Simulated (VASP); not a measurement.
Write the native input for VASP 6.6.1 that does the following.

- Task: single point
- Functional: PBE
- Potentials or basis: VASP PAW PBE potentials, release 64 (Cs_sv, I)
- Cutoff: 400 eV
- k mesh: 3 × 3 × 3
- Occupations: methfessel-paxton, width 0.1 eV
- Spin: no spin polarisation
- Dipole correction: no
- Further INCAR settings: ALGO = Normal; EDIFF = 1e-06; NBANDS = 15; NELMDL = -8

The structure of CsI lies in POSCAR:

```
CsI
1.0
    4.5667000000      0.0000000000      0.0000000000
    0.0000000000      4.5667000000      0.0000000000
    0.0000000000      0.0000000000      5.5667000000
Cs I
1 1
Direct
    0.0000000000      0.0000000000      0.0000000000
    0.5000000000      0.5000000000      0.4101801786
```

These files were run (other wordings do the same):

INCAR

```
ALGO = Normal
EDIFF = 1E-6
ENCUT = 400
GGA = PE
GGA_COMPAT = F
ISIF = 2
ISMEAR = 1
LASPH = T
LCHARG = F
LREAL = F
LWAVE = F
NBANDS = 15
NELM = 120
NELMDL = -8
PREC = Accurate
SIGMA = 0.1
```

KPOINTS

```
k-points
0
Gamma
  3 3 3
```

Potentials or basis: VASP PAW PBE potentials, release 64 (Cs_sv, I).

Command:

```bash
$ cat potpaw_PBE.64/Cs_sv/POTCAR potpaw_PBE.64/I/POTCAR > POTCAR
$ mpirun -np 1 vasp_std > vasp.out
```

It gave:

```
Largest force          : 0.007 eV/Å
Band gap on the k mesh : 2.91 eV (least direct gap 2.95 eV)
```

Caveat: the k points lie up to 0.46 Å⁻¹ apart; spin-orbit coupling is left out, which moves the levels of the heavy elements.

Run time: 23 s on 1 thread of Intel Xeon 8259CL, on a shared host, peak memory 0.17 GiB.
